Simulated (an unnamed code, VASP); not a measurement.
## One calculation of TaO, two programs

```
Ta O
1.0
     2.20953   -2.39262    0.00000
     2.20953    2.39262    0.00000
     0.00000    0.00000    3.24932
Ta O
1 1
Cartesian
  2.2095 0.0000 0.4417
  0.0000 0.0000 1.1830
```

Alike in both runs: task single point; functional PBE; k mesh 6 × 6 × 6; occupations gaussian, width 0.1 eV; no spin polarisation.

```csv
,VASP,unnamed code
version,VASP 6.6.1,unnamed code
potentials or method,"VASP PAW PBE potentials, release 64 (Ta_pv, O), cutoff 520 eV","scalar-relativistic, plane waves, PAW"
valence electrons in the cell,17,19
```

```tsv
	VASP	unnamed code	unnamed code less VASP
gap on the k mesh at the Fermi level (eV)	none	none	-
rms of the force components (eV/Å)	1.436	1.444	+0.0083
```

Atom by atom the forces differ by 0.008 eV/Å (rms over components). A gap of «none» marks a metal or a gap that the smearing closes. With one functional, cell and mesh, what is left measures potentials, basis and numerics. VASP's potentials hold 17 valence electrons a cell and the unnamed code's 19, so a difference there can come from the potentials and not from the codes.

Neither program's run includes spin-orbit coupling.

Time and hardware:

|  | VASP | unnamed code |
| --- | --- | --- |
| wall time | not given | 4.1 s |
| run on | 1 core | 1 thread |
| processor | AMD EPYC 9R45 (Zen 5) | Intel Xeon at 2.5 GHz (Skylake/Cascade Lake) |
| launch command | `mpirun -np 1 vasp_std > vasp.out` | `dft run input.yaml --threads 1 --pin off --max-ram 2560MiB --backend cpu --events-out ev --progress --plain --runs-dir out` |

Each run was timed once on a shared host, so it is rough. A run may also have computed things that aren't shown. The unnamed code was a development build.
